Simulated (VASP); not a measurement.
The system is CsH.

```
Cs H
1.0
     0.00000    3.49517    3.49517
     3.49517    0.00000    3.49517
     3.49517    3.49517    0.00000
Cs H
1 1
Direct
  0.00000 0.00000 0.00000
  0.25000 0.25000 0.25000
```

Base run:

| Property | Result |
| --- | --- |
| Program | VASP 6.6.1 |
| Functional | PBE |
| Potentials or basis | VASP PAW PBE potentials, release 64 (Cs_sv, H) |
| Cutoff | 500 eV |
| k mesh | 4 × 4 × 4 |
| Occupations | gaussian, width 0.01 eV |
| Spin | no spin polarisation |

Its results: band gap on the k mesh 2.87 eV (least direct gap 2.91 eV); pressure 0.0 GPa.

The run is repeated on the same cell with these changes: functional from PBE to HSE06; cutoff from 500 eV to 520 eV. What comes out?

Band gap on the k mesh 3.78 eV (least direct gap 3.81 eV); pressure 0.0 GPa.

Caveats: the structure was generated, so it needn't be the stable form of CsH; spin-orbit coupling is left out, which moves the levels of the heavy elements; the PAW data sets were made with another functional, which shifts forces and pressure a little (at least some runs).

A k mesh can miss the band edges.

Wall times with 2 atoms in the input: PBE single point, 11 s on one MPI rank of Intel Xeon (Emerald Rapids); HSE06 single point, 2.2 min on one MPI rank of Intel Xeon 6975P-C (Granite Rapids). Launch command: `mpirun -np 1 vasp_std > vasp.out`. Each time covers all that its run computed. The hosts were shared with other jobs, which can slow a run.
